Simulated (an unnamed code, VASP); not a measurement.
## Two plane-wave programs on Pb2O

Contents of INCAR:

```
SYSTEM = Pb2O
PREC = Accurate
ENCUT = 600
EDIFF = 1E-6
ISMEAR = -1
SIGMA = 0.1
LREAL = .FALSE.
LASPH = .TRUE.
NELM = 100
ALGO = Normal
ISIF = 3
LWAVE = .FALSE.
LCHARG = .FALSE.
IBRION = 2
NSW = 80
EDIFFG = -0.01
```

KPOINTS

```
regular mesh
0
G
  6 6 6
  0 0 0
```

POSCAR

```
Pb2O
1.0
    5.3800000000      0.0000000000      0.0000000000
    0.0000000000      5.3800000000      0.0000000000
    0.0000000000      0.0000000000      5.3800000000
Pb O
4 2
Direct
    0.2500000000      0.2500000000      0.2500000000
    0.7500000000      0.7500000000      0.2500000000
    0.2500000000      0.7500000000      0.7500000000
    0.7500000000      0.2500000000      0.7500000000
    0.0000000000      0.0000000000      0.0000000000
    0.5000000000      0.5000000000      0.5000000000
```

Input for the unnamed code:

```yaml
crystal:
  lattice:
    - [5.38, 0.0, 0.0]
    - [0.0, 5.38, 0.0]
    - [0.0, 0.0, 5.38]
  atoms:
    - { symbol: Pb, position: [0.25, 0.25, 0.25] }
    - { symbol: Pb, position: [0.75, 0.75, 0.25] }
    - { symbol: Pb, position: [0.25, 0.75, 0.75] }
    - { symbol: Pb, position: [0.75, 0.25, 0.75] }
    - { symbol: O, position: [0.0, 0.0, 0.0] }
    - { symbol: O, position: [0.5, 0.5, 0.5] }
  symmetry: { tolerance: 0.0003 }
hamiltonian:
  xc: lda
  pseudopotentials: { kind: paw, paw: { folder: soft_1 } }
basis:
  ecutwfc: 420
magnetization:
  spin_polarized: false
scf:
  occupations: { method: fermi_dirac, width: 0.1 }
kpoints:
  mp_grid: { grid: [6, 6, 6], shift: [0, 0, 0] }
output:
  forces: true
  stress: true
  eigenvalues: true
relax:
  max_steps: 60
  cell: {}
```

Alike in both runs: task relaxation of cell and atoms; functional LDA; k mesh 6 × 6 × 6; occupations fermi-dirac, width 0.1 eV; no spin polarisation.

```csv
,VASP,unnamed code
version,VASP 6.6.1,unnamed code
potentials or method,"VASP PAW LDA potentials, release 64 (Pb_d, O), cutoff 600 eV",PAW plane waves
valence electrons in the cell,68,68
```

```csv
,VASP,unnamed code,unnamed code less VASP
"gap on the k mesh at the Fermi level, each at its own relaxed structure (eV)",none,none,-
relaxed volume (Å³/atom),25.16,25.14,-0.017
relaxed cell length with the largest relative difference (Å),5.324,5.323,-0.0012
```

LDA's correlation is that of Perdew and Zunger in VASP and of Perdew and Wang (1992) in the unnamed code. A gap of «none» marks a metal or a gap that the smearing closes.

Spin-orbit coupling is off throughout.

Cost of the runs:

- unnamed code: 5.9 s of wall time on 2 threads of an AMD EPYC 9R45 (Zen 5), started by `dft run input.yaml --threads 2 --pin off --max-ram 5632MiB --backend cpu --events-out ev --progress --plain --runs-dir out`.

Each time is that of a single run on a host shared with other jobs, which can slow it. The unnamed code's time covers its whole relaxation, of 5 steps. The unnamed code was a development build. These times show the scale of the cost.
